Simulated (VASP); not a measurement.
The system is Ta.

```
Ta
1.0
     2.94513    0.00000    0.00000
    -1.47256    2.55056    0.00000
     0.00000    0.00000    4.80940
Ta
2
Direct
  0.33333 0.66667 0.25000
  0.66667 0.33333 0.75000
```

This isn't the form of Ta at room conditions, which is bcc.

* Program: VASP 6.6.1
* Task: relaxation of cell and atoms
* Functional: revPBE
* Potentials or basis: VASP PAW PBE potentials, release 64 (Ta_pv)
* Cutoff: 500 eV
* k mesh: 12 × 12 × 7
* Occupations: fermi-dirac, width 0.1 eV
* Spin: no spin polarisation

At the start: pressure 10.0 GPa; volume 18.06 Å³/atom.

**Question.** Where does the relaxation end?

**Answer.** Over 7 steps the energy falls by 70.8 meV/atom and the volume is 18.98 Å³/atom (+5.1 %); space group P6_3/mmc (No. 194, to 0.1 Å) before and after.

Step by step:
| step | energy change (eV) | largest force (eV/Å) | pressure (GPa) | volume (Å³) |
| --- | --- | --- | --- | --- |
| 1 | 0.0000 | 0.0000 | 10.01 | 36.13 |
| 2 | 0.1069 | 0.0000 | -16.19 | 42.30 |
| 3 | -0.0913 | 0.0000 | -2.62 | 38.51 |
| 4 | -0.1406 | 0.0000 | -1.15 | 38.20 |
| 5 | -0.1407 | 0.0000 | -1.09 | 38.19 |
| 6 | -0.1392 | 0.0000 | 1.88 | 37.58 |
| 7 | -0.1415 | 0.0000 | 0.00 | 37.96 |

Final structure:
```yaml
crystal:
  lattice:
    - [2.91232, 0.00000, 0.00000]
    - [-1.45616, 2.52215, 0.00000]
    - [0.00000, 0.00000, 5.16804]
  atoms:
    - { symbol: Ta, position: [0.33333, 0.66667, 0.25000] }
    - { symbol: Ta, position: [0.66667, 0.33333, 0.75000] }
```

Caveat: the PAW data sets were made with another functional, which shifts forces and pressure a little.

Timing: the revPBE cell relaxation behind this (2 atoms in its input) took 2.8 min on one MPI rank of Intel Xeon (Emerald Rapids). The command was `mpirun -np 1 vasp_std > vasp.out`. The host was shared, so the time is rough.
